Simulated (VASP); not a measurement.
Here is a VASP 6.6.1 calculation.

File POSCAR:

```
RbBr
1.0
    4.1242529966      0.0000000000      0.0000000000
    0.0000000000      4.1242529966      0.0000000000
    0.0000000000      0.0000000000      4.1242529966
Rb Br
1 1
Direct
    0.0000000000      0.0000000000      0.0000000000
    0.5000000000      0.5000000000      0.5000000000
```

INCAR.step1

```
SYSTEM = RbBr
  PREC = Accurate
  ENCUT = 500
  EDIFF = 1E-8
  ISMEAR = 0
  SIGMA = 0.01
  LREAL = .False.
  LASPH = .True.
  NELM = 80
  ALGO = Normal
  LWAVE = .True.
  LCHARG = .False.
```

INCAR.step2

```
SYSTEM = RbBr
  PREC = Accurate
  ENCUT = 500
  EDIFF = 1E-8
  ISMEAR = 0
  SIGMA = 0.01
  LREAL = .False.
  LASPH = .True.
  NELM = 1
  ALGO = Exact
  LWAVE = .True.
  LCHARG = .False.
  NBANDS = 271
  LOPTICS = .True.
  ISTART = 1
```

The input INCAR.step3:

```
SYSTEM = RbBr
  PREC = Accurate
  ENCUT = 500
  EDIFF = 1E-8
  ISMEAR = 0
  SIGMA = 0.01
  LREAL = .False.
  LASPH = .True.
  ALGO = EVGW0
  LWAVE = .False.
  LCHARG = .False.
  NELMGW = 1
  NBANDS = 271
  ENCUTGW = 140.0
  NOMEGA = 96
  PRECFOCK = Fast
  ISTART = 1
  NBANDSGW = 16
  OMEGAMAX = 30
```

The input KPOINTS:

```
regular mesh
0
Gamma
  4 4 4
  0 0 0
```

Potentials or basis: VASP PAW LDA potentials, release 64 (Rb_sv_GW, Br_GW).

Launch:

```bash
$ cat potpaw_LDA.64/Rb_sv_GW/POTCAR potpaw_LDA.64/Br_GW/POTCAR > POTCAR
$ cp INCAR.step1 INCAR
$ mpirun -np 1 vasp_std > vasp.out
$ cp INCAR.step2 INCAR
$ mpirun -np 1 vasp_std > vasp.out
$ cp INCAR.step3 INCAR
$ mpirun -np 1 vasp_std > vasp.out
```

Task: What does it give for the quasiparticle gap?

Result: 6.29 eV.

Task: What does it give for the least direct quasiparticle gap?

Result: 6.45 eV.

Task: What does it give for the least direct gap of the starting levels on the mesh?

Result: 3.84 eV.

Task: Estimate the band gap of the starting levels on the mesh.

Result: 3.69 eV.

Caveat: the k points lie up to 0.38 Å⁻¹ apart; bands, screening cutoff and mesh are small and nothing is extrapolated, so the quasiparticle values aren't converged.

Cost: the VASP run behind this (2 atoms in its input) took 10 min of wall time on one MPI rank of Intel Xeon 8259CL. The host was shared, so the time is rough.
